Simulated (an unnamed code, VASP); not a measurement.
**Be2C: VASP beside the unnamed code**

```
CELL_PARAMETERS angstrom
0.00000 2.15117 2.15117
2.15117 0.00000 2.15117
2.15117 2.15117 0.00000
ATOMIC_POSITIONS crystal
Be 0.25000 0.25000 0.25000
Be 0.75000 0.75000 0.75000
C 0.00000 0.00000 0.00000
```

Alike in both runs: task single point; functional PBE; dispersion D3(BJ); k mesh 10 × 10 × 10; occupations gaussian, width 0.05 eV; no spin polarisation.

|  | VASP | unnamed code |
| --- | --- | --- |
| version | VASP 6.6.1 | unnamed code |
| potentials or method | VASP PAW PBE potentials, release 64 (Be, C) | scalar-relativistic, plane waves, PAW |
| plane-wave cutoff (eV) | 600 | 420 |
| valence electrons in the cell | 8 | 8 |

The unnamed code gave:

```
gap on the k mesh at the Fermi level (eV) : 1.18
least direct gap on the mesh (eV)         : 4.17
pressure (GPa)                            : -4.0
```

Q: Which values does VASP return?

A: gap on the k mesh at the Fermi level (eV): 1.17; least direct gap on the mesh (eV): 4.16; pressure (GPa): -3.8.

Run times:

|  | VASP | unnamed code |
| --- | --- | --- |
| wall time | not given | 0.37 s |
| run on | 1 core | 4 threads |
| processor | Intel Xeon 8259CL | Arm Neoverse V1 |
| launch command | `mpirun -np 1 vasp_std > vasp.out` | `dft run input.yaml --threads 4 --pin off --max-ram 8192MiB --backend cpu --events-out ev --progress --plain --runs-dir out` |

Each run was timed once on a shared host, so it is rough. A run may also have computed things that aren't shown. The unnamed code was a development build.
